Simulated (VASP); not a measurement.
Crystal: Ge.

```
Ge
1.0
     1.59925    0.92333    2.21360
    -1.59925    0.92333    2.21360
     0.00000   -1.84665    2.21360
Ge
1
Direct
  0.50000 0.50000 0.50000
```

The cell was generated, and may not be a known phase.

```yaml
Program: VASP 6.6.1
Task: relaxation of cell and atoms
Functional: PBE
Potentials_or_basis: VASP PAW PBE potentials, release 64 (Ge_d)
Cutoff: 600 eV
k_mesh: 24 × 24 × 24
Occupations: gaussian, width 0.1 eV
Spin: no spin polarisation
```

At the start: pressure 0.5 GPa; volume 19.61 Å³/atom.

Task: How do energy, volume and symmetry change on relaxing?

Result: Over 13 steps the energy falls by 25.3 meV/atom and the volume is 19.57 Å³/atom (-0.2 %); space group R-3m (No. 166, to 0.1 Å) before, Fm-3m (No. 225, to 0.1 Å).

Step by step:
```csv
step,energy change (eV),largest force (eV/Å),pressure (GPa),volume (Å³)
1,0.0000,0.0000,0.50,19.61
2,-0.0041,0.0000,0.08,19.78
3,-0.0097,0.0000,-1.71,20.29
4,-0.0122,0.0000,-1.50,20.20
5,-0.0201,0.0000,-0.98,19.95
6,-0.0250,0.0000,0.66,19.41
7,-0.0253,0.0000,0.15,19.51
8,-0.0253,0.0000,0.17,19.53
9,-0.0244,0.0000,-0.52,19.74
10,-0.0253,0.0000,0.14,19.54
11,-0.0253,0.0000,0.06,19.56
12,-0.0253,0.0000,-0.05,19.57
13,-0.0253,0.0000,-0.04,19.57
```

Final structure:
```
Ge
1.0
     1.51678    0.87571    2.45571
    -1.51678    0.87571    2.45571
     0.00000   -1.75142    2.45571
Ge
1
Cartesian
  0.0000 0.0000 3.6836
```

Timing: the PBE cell relaxation behind this took 24 min of wall time on one MPI rank of Intel Xeon Platinum 8259CL (Skylake/Cascade Lake). Launch command: `mpirun -np 1 vasp_std > vasp.out`. The host was shared with other jobs.
